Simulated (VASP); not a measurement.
Write the native input for VASP 6.6.1 that does the following.

| Property | Result |
| --- | --- |
| Task | single point |
| Functional | PBE |
| Potentials or basis | VASP PAW PBE potentials, release 64 (Ge_d, Mo_sv, W_sv) |
| Cutoff | 520 eV |
| k mesh | 10 × 10 × 8 |
| Occupations | gaussian, width 0.1 eV |
| Spin | no spin polarisation |
| Dipole correction | no |
| Further INCAR settings | ALGO = Normal; EDIFF = 1e-06; NBANDS = 51 |

The structure of Ge4MoW lies in POSCAR:

```
Ge4MoW
1.0
    2.3619767067     -4.1431387717      0.0000000000
    2.3619767067      4.1431387717      0.0000000000
    0.0000000000      0.0000000000      4.7234375937
Ge Mo W
4 1 1
Direct
    0.3376858232      0.6623141768      0.0000000000
    0.8381241722      0.1618758278      0.5000000000
    0.6623141768      0.3376858232      0.0000000000
    0.1618758278      0.8381241722      0.5000000000
    0.0000000000      0.0000000000      0.0000000000
    0.5000000000      0.5000000000      0.5000000000
```

The input as run:

INCAR

```
SYSTEM = Ge4MoW
  PREC = Accurate
  ENCUT = 520
  EDIFF = 1E-6
  ISMEAR = 0
  SIGMA = 0.1
  LREAL = .FALSE.
  LASPH = .TRUE.
  NELM = 60
  ALGO = Normal
  ISIF = 2
  LWAVE = .FALSE.
  LCHARG = .FALSE.
  GGA = PE
  NBANDS = 51
```

KPOINTS

```
regular mesh
0
G
  10 10 8
  0 0 0
```

Potentials or basis: VASP PAW PBE potentials, release 64 (Ge_d, Mo_sv, W_sv).

The run is started by

```sh
$ cat potpaw_PBE.64/Ge_d/POTCAR potpaw_PBE.64/Mo_sv/POTCAR potpaw_PBE.64/W_sv/POTCAR > POTCAR
$ mpirun -np 1 vasp_std > vasp.out
```

Results of the run:

* Pressure: 0.3 GPa
* Largest force: 0.006 eV/Å
* Band gap on the k mesh: zero (bands 42 and 43 overlap by 0.98 eV)

Caveat: spin-orbit coupling is left out, which moves the levels of the heavy elements.

Run time: 11 min on 1 thread of Intel Xeon 8259CL (shared host), peak memory 0.67 GiB.
